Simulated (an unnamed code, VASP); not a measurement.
## WAu in VASP and in the unnamed code

```
W Au
1.0
     0.00000    2.74798    2.74798
     2.74798    0.00000    2.74798
     2.74798    2.74798    0.00000
W Au
1 1
Direct
  0.00000 0.00000 0.00000
  0.75000 0.75000 0.75000
```

Alike in both runs: task relaxation of cell and atoms; functional RPBE; k mesh 8 × 8 × 8; occupations fermi-dirac, width 0.05 eV; no spin polarisation.

|  | VASP | unnamed code |
| --- | --- | --- |
| version | VASP 6.6.1 | unnamed code |
| potentials or method | VASP PAW PBE potentials, release 64 (W_sv, Au) | unnamed-code PAW |
| plane-wave cutoff (eV) | 600 | 420 |
| valence electrons in the cell | 25 | 33 |

|  | VASP | unnamed code | unnamed code less VASP |
| --- | --- | --- | --- |
| gap on the k mesh at the Fermi level, each at its own relaxed structure (eV) | none | none | - |
| relaxed volume (Å³/atom) | 25.11 | 25.09 | -0.015 |
| relaxed cell length with the largest relative difference (Å) | 4.141 | 4.140 | -0.0008 |

VASP's potentials were made for PBE, not for RPBE. A gap of «none» marks a metal or a gap that the smearing closes. VASP's potentials hold 25 valence electrons a cell and the unnamed code's 33, so a difference there can come from the potentials and not from the codes.

Spin-orbit coupling is off throughout. Noted on VASP's run: the volume moved by over 15 %. Noted on the unnamed code's run: the volume moved by over 15 %; the plane-wave basis is chosen anew once the cell has moved, so the energies of steps on either side of that aren't comparable.

Cost of the runs:

- unnamed code: 7.2 s of wall time on 2 threads of an Arm Neoverse V2, started by `dft run input.yaml --threads 2 --pin off --max-ram 5632MiB --backend cpu --events-out ev --progress --plain --runs-dir out`.

Each time is that of a single run on a shared host, so it is rough. The unnamed code's time covers its whole relaxation, of 5 steps. The unnamed code was a development build. These times show the scale of the cost.
